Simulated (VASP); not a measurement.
# Al4B3P (P-3m1) in VASP: a series of runs

Runs on Al4B3P. Level: PBE. Tasks: single point, relaxation of cell and atoms.

All numbers are computed with VASP 6.6.1; they aren't measurements. Logs are shortened: lines on timing, memory, paths and dates and some standing lists are left out, and cuts for length are marked.

**1. The cell of the first run**

The structure is trigonal, space group P-3m1 (No. 164). Conventional cell: a = 3.039 Å, b = 3.039 Å, c = 23.820 Å, α = 90.00°, β = 90.00°, γ = 120.00°. Al (site symmetry 3m) has 3 P at 2.56 Å and 9 Al at 2.83 to 3.04 Å within 3.4 Å. Within 3.3 Å of Al (site symmetry 3m) lie 6 B at 2.39 to 2.43 Å and 3 P at 2.49 Å and 7 Al at 3.04 to 3.29 Å. Within 3.1 Å of Al (site symmetry 3m) lie 12 B at 2.38 to 2.42 Å and 6 Al at 3.04 Å. Within 3.7 Å of Al (site symmetry 3m) lie 12 Al at 2.82 to 3.04 Å. B (site symmetry 3m) has 3 B at 1.76 Å and 6 Al at 2.38 to 2.43 Å within 2.5 Å. Within 2.5 Å of B (site symmetry 3m) lie 3 B at 1.76 Å and 6 Al at 2.39 to 2.42 Å. Within 2.3 Å of B (site symmetry 3m) lie 3 B at 1.75 Å. P (site symmetry 3m) has 6 Al at 2.49 to 2.56 Å and 6 P at 3.04 Å within 3.3 Å.

**2. Single point, PBE**

The input, INCAR:

```
SYSTEM = Al4B3P
ALGO = Normal ; EDIFF = 1E-7
ENCUT = 520 ; GGA = PE
ISIF = 2 ; ISMEAR = 0
LASPH = .TRUE. ; LCHARG = .TRUE.
LELF = .TRUE. ; LREAL = Auto
LVHAR = .TRUE. ; LWAVE = .FALSE.
NBANDS = 40 ; NELM = 80
PREC = Accurate ; SIGMA = 0.1
```

The input, KPOINTS:

```
k-points
0
G
  12 12 2
  0 0 0
```

The input, POSCAR:

```
Al4B3P
1.0
    3.0392042377      0.0000000000      0.0000000000
   -1.5196021189      2.6320280772      0.0000000000
    0.0000000000      0.0000000000     23.8196592215
Al B P
8 6 2
Direct
    0.6666666667      0.3333333333      0.3603390061
    0.0000000000      0.0000000000      0.7923811589
    0.0000000000      0.0000000000      0.2076188411
    0.0000000000      0.0000000000      0.9306375530
    0.0000000000      0.0000000000      0.0693624470
    0.3333333333      0.6666666667      0.6396609939
    0.3333333333      0.6666666667      0.4535897828
    0.6666666667      0.3333333333      0.5464102172
    0.6666666667      0.3333333333      0.8630087708
    0.3333333333      0.6666666667      0.8604201471
    0.3333333333      0.6666666667      0.1369912292
    0.6666666667      0.3333333333      0.1395798529
    0.3333333333      0.6666666667      0.9993483316
    0.6666666667      0.3333333333      0.0006516684
    0.3333333333      0.6666666667      0.2818368739
    0.6666666667      0.3333333333      0.7181631261
```

Potentials or basis: VASP PAW PBE potentials, release 64 (Al, B, P).

Launch:

```sh
cat potpaw_PBE.64/Al/POTCAR potpaw_PBE.64/B/POTCAR potpaw_PBE.64/P/POTCAR > POTCAR
mpirun -np 1 vasp_std > vasp.out
```

OUTCAR:

```text
SYSTEM = Al4B3P
   EDIFF = 1E-7
   ENCUT = 520
   GGA = PE
   ISIF = 2
   ISMEAR = 0
   LASPH = .TRUE.
   LREAL = Auto
   NELM = 80
   PREC = Accurate

 ion  position               nearest neighbor table
   1  0.667  0.333  0.360-  15 2.56  15 2.56  15 2.56   7 2.83   7 2.83   7 2.83
   2  0.000  0.000  0.792-  10 2.39  10 2.39  10 2.39   9 2.43   9 2.43   9 2.43  16 2.49  16 2.49
                            16 2.49   4 3.29
   3  0.000  0.000  0.208-  12 2.39  12 2.39  12 2.39  11 2.43  11 2.43  11 2.43  15 2.49  15 2.49
                            15 2.49   5 3.29
   4  0.000  0.000  0.931-   9 2.38   9 2.38   9 2.38  13 2.40  13 2.40  13 2.40  14 2.42  14 2.42
                            14 2.42  10 2.42  10 2.42  10 2.42   2 3.29   5 3.30
   5  0.000  0.000  0.069-  11 2.38  11 2.38  11 2.38  14 2.40  14 2.40  14 2.40  13 2.42  13 2.42
                            13 2.42  12 2.42  12 2.42  12 2.42   3 3.29   4 3.30
   6  0.333  0.667  0.640-  16 2.56  16 2.56  16 2.56   8 2.83   8 2.83   8 2.83
   7  0.333  0.667  0.454-   8 2.82   8 2.82   8 2.82   1 2.83   1 2.83   1 2.83
   8  0.667  0.333  0.546-   7 2.82   7 2.82   7 2.82   6 2.83   6 2.83   6 2.83
   9  0.667  0.333  0.863-  10 1.76  10 1.76  10 1.76   4 2.38   4 2.38   4 2.38   2 2.43   2 2.43
                             2 2.43
  10  0.333  0.667  0.860-   9 1.76   9 1.76   9 1.76   2 2.39   2 2.39   2 2.39   4 2.42   4 2.42
                             4 2.42
  11  0.333  0.667  0.137-  12 1.76  12 1.76  12 1.76   5 2.38   5 2.38   5 2.38   3 2.43   3 2.43
                             3 2.43
  12  0.667  0.333  0.140-  11 1.76  11 1.76  11 1.76   3 2.39   3 2.39   3 2.39   5 2.42   5 2.42
                             5 2.42
  13  0.333  0.667  0.999-  14 1.75  14 1.75  14 1.75   4 2.40   4 2.40   4 2.40   5 2.42   5 2.42
                             5 2.42
  14  0.667  0.333  0.001-  13 1.75  13 1.75  13 1.75   5 2.40   5 2.40   5 2.40   4 2.42   4 2.42
                             4 2.42
  15  0.333  0.667  0.282-   3 2.49   3 2.49   3 2.49   1 2.56   1 2.56   1 2.56
  16  0.667  0.333  0.718-   2 2.49   2 2.49   2 2.49   6 2.56   6 2.56   6 2.56

  LATTYP: Found a hexagonal cell.
 ALAT       =     3.0392042377
 C/A-ratio  =     7.8374657833

  Lattice vectors:

 A1 = (   3.0392042377,   0.0000000000,   0.0000000000)
 A2 = (  -1.5196021189,   2.6320280772,   0.0000000000)
 A3 = (   0.0000000000,   0.0000000000,  23.8196592215)

Analysis of symmetry for initial positions (statically):
=====================================================================
 Subroutine PRICEL returns:
 Original cell was already a primitive cell.

 Routine SETGRP: Setting up the symmetry group for a
 hexagonal supercell.

 Subroutine GETGRP returns: Found 12 space group operations
 (whereof 12 operations were pure point group operations)
 out of a pool of 24 trial point group operations.

The static configuration has the point symmetry D_3d.

Analysis of symmetry for dynamics (positions and initial velocities):
=====================================================================
 Subroutine PRICEL returns:
 Original cell was already a primitive cell.

 Routine SETGRP: Setting up the symmetry group for a
 hexagonal supercell.

 Subroutine GETGRP returns: Found 12 space group operations
 (whereof 12 operations were pure point group operations)
 out of a pool of 24 trial point group operations.

The dynamic configuration has the point symmetry D_3d.

 Subroutine INISYM returns: Found 12 space group operations
 (whereof 12 operations are pure point group operations),
 and found     1 'primitive' translations

----------------------------------------------------------------------------------------

                                     Primitive cell

  volume of cell :     190.5399

  direct lattice vectors                    reciprocal lattice vectors
     3.039204238  0.000000000  0.000000000     0.329033498  0.189967578  0.000000000
    -1.519602119  2.632028077  0.000000000     0.000000000  0.379935157  0.000000000
     0.000000000  0.000000000 23.819659222     0.000000000  0.000000000  0.041982129

  length of vectors
     3.039204238  3.039204238 23.819659222     0.379935157  0.379935157  0.041982129

  position of ions in fractional coordinates (direct lattice)
     0.666666667  0.333333333  0.360339006
     0.000000000  0.000000000  0.792381159
     0.000000000  0.000000000  0.207618841
     0.000000000  0.000000000  0.930637553
     0.000000000  0.000000000  0.069362447
     0.333333333  0.666666667  0.639660994
[... 8 lines left out ...]
     0.333333333  0.666666667  0.281836874
     0.666666667  0.333333333  0.718163126

  ion indices of the primitive-cell ions
   primitive index   ion index
                 1           1
                 2           2
                 3           3
                 4           4
                 5           5
                 6           6
[... 8 lines left out ...]
                15          15
                16          16

----------------------------------------------------------------------------------------

 KPOINTS: k-points

Automatic generation of k-mesh.
 Grid dimensions read from file:
 generate k-points for:   12   12    2

 Generating k-lattice:

  Cartesian coordinates                     Fractional coordinates (reciprocal lattice)
     0.027419458  0.015830632  0.000000000     0.083333333  0.000000000  0.000000000
     0.000000000  0.031661263  0.000000000     0.000000000  0.083333333  0.000000000
     0.000000000  0.000000000  0.020991064     0.000000000  0.000000000  0.500000000

  Length of vectors
     0.031661263  0.031661263  0.020991064

  Shift w.r.t. Gamma in fractional coordinates (k-lattice)
     0.000000000  0.000000000  0.000000000

 Subroutine IBZKPT returns following result:
 ===========================================

 Found     38 irreducible k-points:

 Following reciprocal coordinates:
            Coordinates               Weight
  0.000000  0.000000  0.000000      1.000000
  0.083333  0.000000  0.000000      6.000000
  0.166667 -0.000000  0.000000      6.000000
  0.250000  0.000000  0.000000      6.000000
  0.333333  0.000000  0.000000      6.000000
  0.416667  0.000000  0.000000      6.000000
[... 16 lines left out ...]
  0.250000  0.000000  0.500000      6.000000
  0.333333  0.000000  0.500000      6.000000
 [... further k-points ...]
   k-points           NKPTS =     38   k-points in BZ     NKDIM =     38   number of bands    NBANDS=     40
   number of dos      NEDOS =    301   number of ions     NIONS =     16
   total plane-waves  NPLWV = 103680
   dimension x,y,z NGX =    24 NGY =   24 NGZ =  180
   dimension x,y,z NGXF=    48 NGYF=   48 NGZF=  360
   ions per type =               8   6   2
   NGX,Y,Z   is equivalent  to a cutoff of  13.13, 13.13, 12.56 a.u.
   NGXF,Y,Z  is equivalent  to a cutoff of  26.26, 26.26, 25.13 a.u.
 SYSTEM =  Al4B3P
   PREC   = accura    normal or accurate (medium, high low for compatibility)
   ISTART =      0    job   : 0-new  1-cont  2-samecut
   ICHARG =      2    charge: 1-file 2-atom 10-const
   ISPIN  =      1    spin polarized calculation?
   LNONCOLLINEAR =      F non collinear calculations
   LSORBIT =      F    spin-orbit coupling
   LASPH  =      T    aspherical Exc in radial PAW
   ENCUT  =  520.0 eV  38.22 Ry    6.18 a.u.   5.65  5.65 44.29*2*pi/ulx,y,z
   NELM   =     80;   NELMIN=  2; NELMDL= -5     # of ELM steps
   EDIFF  = 0.1E-06   stopping-criterion for ELM
   LREAL  =      T    real-space projection
   EDIFFG = 0.1E-05   stopping-criterion for IOM
   NSW    =      0    number of steps for IOM
   IBRION =     -1    ionic relax: 0-MD 1-quasi-New 2-CG
   NFREE  =      0    steps in history (QN), initial steepest desc. (CG)
   ISIF   =      2    stress and relaxation
   ISYM   =      2    0-nonsym 1-usesym 2-fastsym
   POTIM  = 0.5000    time-step for ionic-motion
   TEBEG  =    0.0;   TEEND  =   0.0 temperature during run
   PSTRESS=    0.0 pullay stress
   NELECT =      52.0000    total number of electrons
   NUPDOWN=      -1.0000    fix difference up-down
   EMIN   =  10.00;   EMAX   =-10.00  energy-range for DOS
   EFERMI =   0.00;   METHOD = LEGACY
   ISMEAR =     0;   SIGMA  =   0.10  broadening in eV -4-tet -1-fermi 0-gaus
   EFERMI_NEDOS =   21; number of points for ismear=-14 and -15
   IALGO  =     38    algorithm
   IMIX   =      4    mixing-type and parameters
     AMIX     =   0.40;   BMIX     =  1.00
     AMIX_MAG =   1.60;   BMIX_MAG =  1.00
  volume/ion in A,a.u.               =      11.91        80.36
  Fermi-wavevector in a.u.,A,eV,Ry     =   1.061893  2.006686 15.342148  1.127616
  Thomas-Fermi vector in A             =   2.197325
   LORBIT       =      0    0 simple, 1 ext, 2 COOP (PROOUT), +10 PAW based schemes
   GGA     = PE    functional components
   LHFCALC =     F    Hartree Fock is set to
   AEXX    =    0.0000 exact exchange contribution
   IVDW    =     0    specifies the selected vdW correction
   LEPSILON=     F    determine dielectric tensor
   LRPA    =     F    only Hartree local field effects (RPA)
 non-spin polarized calculation
 Gauss-broadening in eV      SIGMA  =   0.10
  energy-cutoff  :      520.00
  volume of cell :      190.54
 maximum number of plane-waves:      5172
 NGX is ok and might be reduce to    24
   NGX = 11   NGY = 11   NGZ = 89

 number of electron      51.9999999 magnetization

 Free energy of the ion-electron system (eV)
  ---------------------------------------------------
  ext. energy  EPLUGINS =         0.00000000
  ---------------------------------------------------
  free energy    TOTEN  =       -80.50541562 eV

  energy without entropy =      -80.48929889  energy(sigma->0) =      -80.49735725

 E-fermi :   8.8778     XC(G=0): -10.9743

 val. band max:        8.8547906135   @ k =   0.0833   0.0833   0.0000
 cond. band min:       8.9130822705   @ k =   0.3333   0.1667   0.0000
 fundamental gap:      0.0582916571
 Fermi energy:         8.8777943828

 k-point     1 :       0.0000    0.0000    0.0000
  band No.  band energies     occupation
      1      -6.3914      2.00000
      2      -5.9762      2.00000
      3      -5.4412      2.00000
      4      -4.9505      2.00000
      5      -4.6223      2.00000
      6      -1.6926      2.00000
[... 30 lines left out ...]
     37      15.4944      0.00000
     38      16.0103      0.00000
[... 941 lines left out ...]
     37      12.7445      0.00000
     38      13.3220      0.00000

 [... further k-points ...]

 [bands above 38 left out]

------------------------ aborting loop because EDIFF is reached ----------------------------------------

  FORCE on cell =-STRESS in cart. coord.  units (eV):
  Direction    XX          YY          ZZ          XY          YZ          ZX
  --------------------------------------------------------------------------------------
  -------------------------------------------------------------------------------------
  Total       -0.0735977     -0.0735977     -0.1239186      0.0000000      0.0000000     -0.0000000
  in kB       -0.6188548     -0.6188548     -1.0419841      0.0000000      0.0000000     -0.0000000
  external PRESSURE =      -0.7598979 kB  Pullay stress =       0.0000000 kB

 VOLUME and BASIS-vectors are now :
 -----------------------------------------------------------------------------
  energy-cutoff  :      520.00
  volume of cell :      190.54
      direct lattice vectors                 reciprocal lattice vectors
     3.039204238  0.000000000  0.000000000     0.329033498  0.189967578  0.000000000
    -1.519602119  2.632028077  0.000000000     0.000000000  0.379935157  0.000000000
     0.000000000  0.000000000 23.819659222     0.000000000  0.000000000  0.041982129

 POSITION                                       TOTAL-FORCE (eV/Angst)
 -----------------------------------------------------------------------------------
      1.51960      0.87734      8.58315        -0.000000      0.000000      0.000438
      0.00000      0.00000     18.87425         0.000000     -0.000000      0.002124
      0.00000      0.00000      4.94541        -0.000000      0.000000     -0.002124
      0.00000      0.00000     22.16747         0.000000      0.000000     -0.001605
      0.00000      0.00000      1.65219         0.000000     -0.000000      0.001605
     -0.00000      1.75469     15.23651         0.000000     -0.000000     -0.000438
[... 8 lines left out ...]
     -0.00000      1.75469      6.71326         0.000000      0.000000     -0.000868
      1.51960      0.87734     17.10640        -0.000000     -0.000000      0.000868
 -----------------------------------------------------------------------------------
    total drift:                               -0.000000     -0.000000     -0.000000

  FREE ENERGIE OF THE ION-ELECTRON SYSTEM (eV)
  ---------------------------------------------------
  free  energy   TOTEN  =       -80.5054156196 eV

  energy  without entropy=      -80.4892988868  energy(sigma->0) =      -80.49735725
```

Run time: 16 min. Hardware: 1 thread of Intel Xeon 8259CL, shared host; peak memory 0.41 GiB.

What came out:

* Free energy: -80.5054 eV
* Pressure: -0.1 GPa
* Largest force: 0.005 eV/Å
* Band gap on the k mesh: zero (bands 26 and 27 overlap by 4.22 eV)

Forces on the atoms (eV/Å):
```
Al   0.000  0.000  0.000
Al   0.000  0.000  0.002
Al   0.000  0.000 -0.002
Al   0.000  0.000 -0.002
Al   0.000  0.000  0.002
Al   0.000  0.000  0.000
Al   0.000  0.000  0.005
Al   0.000  0.000 -0.005
B    0.000  0.000 -0.002
B    0.000  0.000  0.003
B    0.000  0.000  0.002
B    0.000  0.000 -0.003
B    0.000  0.000  0.003
B    0.000  0.000 -0.003
P    0.000  0.000 -0.001
P    0.000  0.000  0.001
```

[end of part 1 of 2]

The gap in the log of VASP goes by the Fermi energy; the results here count the filled bands.